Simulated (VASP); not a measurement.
A run of VASP 6.6.1 is set up as follows.

INCAR

```
PREC = Accurate
ENCUT = 600
EDIFF = 1E-6
ISMEAR = 0
SIGMA = 0.05
LREAL = False
LASPH = True
NELM = 120
ALGO = Normal
ISIF = 2
LWAVE = False
LCHARG = True
GGA = PE
LELF = True
LVHAR = True
NBANDS = 11
GGA_COMPAT = False
```

The input KPOINTS:

```
Automatic mesh
0
Gamma
  8 8 8
```

The input POSCAR:

```
MgS
1.0
    0.0000000000      2.6016500000      2.4715675000
    2.6016500000      0.0000000000      2.4715675000
    2.6016500000      2.6016500000      0.0000000000
Mg S
1 1
Direct
    0.0000000000      0.0000000000      0.0000000000
    0.5000000000      0.5000000000      0.5000000000
```

Potentials or basis: VASP PAW PBE potentials, release 64 (Mg, S).

Launch:

```console
$ cat potpaw_PBE.64/Mg/POTCAR potpaw_PBE.64/S/POTCAR > POTCAR
$ mpirun -np 1 vasp_std > vasp.out
```

(1) What does it give for the pressure?

(2) Predict the band gap on the k mesh.

Results:

(1) 5.8 GPa.

(2) 2.65 eV (least direct gap 4.05 eV).

Caveat: the cell differs from its parent crystal (strain +0.000 along x and y, -0.050 along z); the stress differs along the axes, from 3 to 11 GPa.

Time and hardware: the PBE single point behind this (2 atoms in its input) took 22 s on one MPI rank of Intel Xeon 8259CL. The host was shared with other jobs, which can slow a run.
